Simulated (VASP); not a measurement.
A run of VASP 6.6.1:

File INCAR:

```
ALGO = Fast
EDIFF = 1E-6
ENCUT = 520
GGA = PS
ISIF = 2
ISMEAR = 0
LASPH = True
LCHARG = False
LREAL = False
LWAVE = False
NBANDS = 24
NELM = 60
PREC = Accurate
SIGMA = 0.05
```

File KPOINTS:

```
k-points
0
Gamma
  9 9 2
```

POSCAR

```
LiH
1.0
    1.9895719486     -1.9895719486      0.0000000000
    1.9895719486      0.0000000000     -1.9895719486
    9.1129883326      9.1129883326      9.1129883326
Li H
6 6
Direct
    1.0000000000      0.0000000000      0.3274840057
    0.3333333333      0.3333333333      0.1819355587
    0.6666666667      0.6666666667      0.4730324526
    1.0000000000      1.0000000000      0.7641293466
    0.3333333333      0.3333333333      0.6185808996
    0.6666666667      0.6666666667      0.0363871117
    0.6666666667      0.6666666667      0.2547097822
    0.0000000000      0.0000000000      0.1091613352
    0.3333333333      0.3333333333      0.4002582292
    0.6666666667      0.6666666667      0.6913551231
    1.0000000000      1.0000000000      0.5458066761
    0.3333333333      0.3333333333      0.8369035701
```

Potentials or basis: VASP PAW PBE potentials, release 64 (Li_sv, H).

The run is started by

```bash
$ cat potpaw_PBE.64/Li_sv/POTCAR potpaw_PBE.64/H/POTCAR > POTCAR
$ mpirun -np 1 vasp_std > vasp.out
```

Hardware: 1 thread of Oxide Virtual Turin-like Processor, on a shared host.

Question: Estimate the wall time of this run.

Answer: It took 5.5 min on 1 thread of Oxide Virtual Turin-like Processor (shared host), peak memory 0.22 GiB. Counts: scf iterations 42, k points 24.
